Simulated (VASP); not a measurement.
Crystal: Se.

```
CELL_PARAMETERS angstrom
4.36620 0.00000 0.00000
-2.18310 3.78124 0.00000
0.00000 0.00000 4.95360
ATOMIC_POSITIONS crystal
Se 0.22540 0.00000 0.33333
Se 0.00000 0.22540 0.66667
Se 0.77460 0.77460 0.00000
```

- Program: VASP 6.6.1
- Task: relaxation of cell and atoms
- Functional: PBEsol
- Potentials or basis: VASP PAW PBE potentials, release 64 (Se)
- Cutoff: 500 eV
- k mesh: 6 × 6 × 5
- Occupations: fermi-dirac, width 0.02 eV
- Spin: no spin polarisation

At the start: pressure 0.4 GPa; volume 27.26 Å³/atom.

Task: How do energy, volume and symmetry change on relaxing?

Result: Over 9 steps the energy falls by 24.1 meV/atom and the volume is 23.98 Å³/atom (-12.0 %); space group P3_121 (No. 152, to 0.1 Å) before and after.

Step by step:
| step | energy change (eV) | largest force (eV/Å) | pressure (GPa) | volume (Å³) |
| --- | --- | --- | --- | --- |
| 1 | 0.0000 | 0.3313 | 0.36 | 81.78 |
| 2 | -0.0097 | 0.0114 | -1.32 | 82.51 |
| 3 | -0.0100 | 0.0377 | -1.07 | 82.40 |
| 4 | -0.0234 | 0.0440 | -0.97 | 80.96 |
| 5 | -0.0562 | 0.0815 | -0.36 | 76.71 |
| 6 | -0.0479 | 0.1947 | 2.72 | 68.45 |
| 7 | -0.0681 | 0.1493 | 0.63 | 73.37 |
| 8 | -0.0685 | 0.1605 | 0.96 | 72.40 |
| 9 | -0.0723 | 0.0123 | 0.02 | 71.94 |

Final structure:
```
CELL_PARAMETERS angstrom
4.02018 0.00000 0.00000
-2.01009 3.48158 0.00000
0.00000 0.00000 5.14015
ATOMIC_POSITIONS crystal
Se 0.25061 0.00000 0.33333
Se 0.00000 0.25061 0.66667
Se 0.74939 0.74939 0.00000
```

Caveat: the PAW data sets were made with another functional, which shifts forces and pressure a little.

Cost: the PBEsol cell relaxation behind this (3 atoms in its input) took 4 min of wall time on one MPI rank of Intel Xeon 8259CL. The command was `mpirun -np 1 vasp_std > vasp.out`. The host was shared with other jobs, which can slow a run.
